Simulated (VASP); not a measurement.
Set up this calculation in VASP 6.6.1, as the native input.

```yaml
Task: single point
Functional: PBE
Potentials_or_basis: VASP PAW PBE potentials, release 64 (Ni, Si)
Cutoff: 520 eV
k_mesh: 16 × 16 × 16
Occupations: fermi-dirac, width 0.1 eV
Spin: no spin polarisation
Dipole_correction: no
Further_INCAR_settings: ALGO = Normal; EDIFF = 1e-07; NBANDS = 16
```

The structure of Si2Ni (MoSi2 type) lies in POSCAR:

```
Si2Ni
1.0
   -1.5045991276      1.5045991276      3.3567817650
    1.5045991276     -1.5045991276      3.3567817650
    1.5045991276      1.5045991276     -3.3567817650
Ni Si
1 2
Direct
    0.0000000000      0.0000000000      0.0000000000
    0.3327689429      0.3327689429      0.0000000000
   -0.3327689429     -0.3327689429      0.0000000000
```

The input as run:

INCAR

```
SYSTEM = Si2Ni
  PREC = Accurate
  ENCUT = 520
  EDIFF = 1E-7
  ISMEAR = -1
  SIGMA = 0.1
  LREAL = .FALSE.
  LASPH = .TRUE.
  NELM = 80
  ALGO = Normal
  ISIF = 2
  LWAVE = .FALSE.
  LCHARG = .FALSE.
  GGA = PE
  NBANDS = 16
```

KPOINTS

```
regular mesh
0
G
  16 16 16
  0 0 0
```

Potentials or basis: VASP PAW PBE potentials, release 64 (Ni, Si).

Run with:

```sh
$ cat potpaw_PBE.64/Ni/POTCAR potpaw_PBE.64/Si/POTCAR > POTCAR
$ mpirun -np 1 vasp_std > vasp.out
```

It gave:

| Property | Result |
| --- | --- |
| Pressure | 54.9 GPa |
| Band gap on the k mesh | zero (bands 9 and 10 overlap by 2.82 eV) |

Caveat: the cell stands under pressure.

It took 2.1 min on 1 thread of Intel(R) Xeon(R) 6975P-C (Granite Rapids) (shared host), peak memory 0.3 GiB.
